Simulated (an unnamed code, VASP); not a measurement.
InAgTe2: VASP beside the unnamed code

```
CELL_PARAMETERS angstrom
-3.19072 3.19072 6.29453
3.19072 -3.19072 6.29453
3.19072 3.19072 -6.29453
ATOMIC_POSITIONS crystal
Ag 0.00000 0.00000 0.00000
Ag 0.75000 0.25000 0.50000
Te 0.37500 0.37195 0.49695
Te 0.12195 0.62500 0.99695
Te 0.87500 0.87805 0.50305
Te 0.62805 0.12500 0.00305
In 0.50000 0.50000 0.00000
In 0.25000 0.75000 0.50000
```

Alike in both runs: task single point; functional r2SCAN; k mesh 4 × 4 × 4; occupations fermi-dirac, width 0.02 eV; no spin polarisation.

```csv
,VASP,unnamed code
version,VASP 6.6.1,unnamed code
potentials or method,"VASP PAW PBE potentials, release 64 (Ag, Te, In_d)","plane waves, PAW"
plane-wave cutoff (eV),550,500
valence electrons in the cell,72,128
```

The unnamed code gave:

| Quantity | Value |
| --- | --- |
| gap on the k mesh at the Fermi level (eV) | 0.74 |
| pressure (GPa) | 3.1 |
| rms of the force components (eV/Å) | 0.049 |

Question: Which values does VASP return?

Answer: gap on the k mesh at the Fermi level (eV): 0.73; pressure (GPa): 3.0; rms of the force components (eV/Å): 0.057.

VASP's potentials were made for PBE, not for r2SCAN. With one functional, cell and mesh, what is left measures potentials, basis and numerics. VASP's potentials hold 72 valence electrons a cell and the unnamed code's 128, so a difference there can come from the potentials and not from the codes.

Spin-orbit coupling is off throughout.

Time and hardware:

- unnamed code: 27 s of wall time on 2 threads of an Arm Neoverse V1, started by `dft run input.yaml --threads 2 --pin off --max-ram 3686MiB --backend cpu --events-out ev --progress --plain --runs-dir out`.

Each run was timed once on a shared host, so it is rough. A run may also have computed things that aren't shown. The unnamed code was a development build.
